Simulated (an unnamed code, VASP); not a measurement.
**HgPd: VASP beside the unnamed code**

```
Hg Pd
1.0
     3.02600    0.00000    0.00000
     0.00000    3.02600    0.00000
     0.00000    0.00000    3.70200
Hg Pd
1 1
Direct
  0.00000 0.00000 0.00000
  0.50000 0.50000 0.50000
```

Alike in both runs: task relaxation of cell and atoms; functional LDA; k mesh 14 × 14 × 12; occupations fermi-dirac, width 0.05 eV; no spin polarisation.

```csv
,VASP,unnamed code
version,VASP 6.6.1,unnamed code
potentials or method,"VASP PAW LDA potentials, release 64 (Hg, Pd)","PAW with the unnamed code's default frozen-core files, scalar-relativistic"
plane-wave cutoff (eV),600,420
valence electrons in the cell,22,38
```

The unnamed code gave:

* relaxed volume (Å³/atom): 16.43
* relaxed length of the cell vector where the two differ most in proportion (Å): 3.701

Q: What did VASP give for the same quantities?

A: Relaxed volume (Å³/atom): 16.62; relaxed length of the cell vector where the two differ most in proportion (Å): 3.720.

LDA's correlation is that of Perdew and Zunger in VASP and of Perdew and Wang (1992) in the unnamed code. VASP's potentials hold 22 valence electrons a cell and the unnamed code's 38, so a difference there can come from the potentials and not from the codes.

Neither program's run includes spin-orbit coupling.

Cost of the runs:

- unnamed code: 44 s of wall time on 1 thread of an Arm Neoverse V2, started by `dft run input.yaml --threads 1 --pin off --max-ram 2560MiB --backend cpu --events-out ev --progress --plain --runs-dir out`.

Each time is that of a single run on a host shared with other jobs, which can slow it. The unnamed code's time covers its whole relaxation, of 6 steps. The unnamed code was a development build.
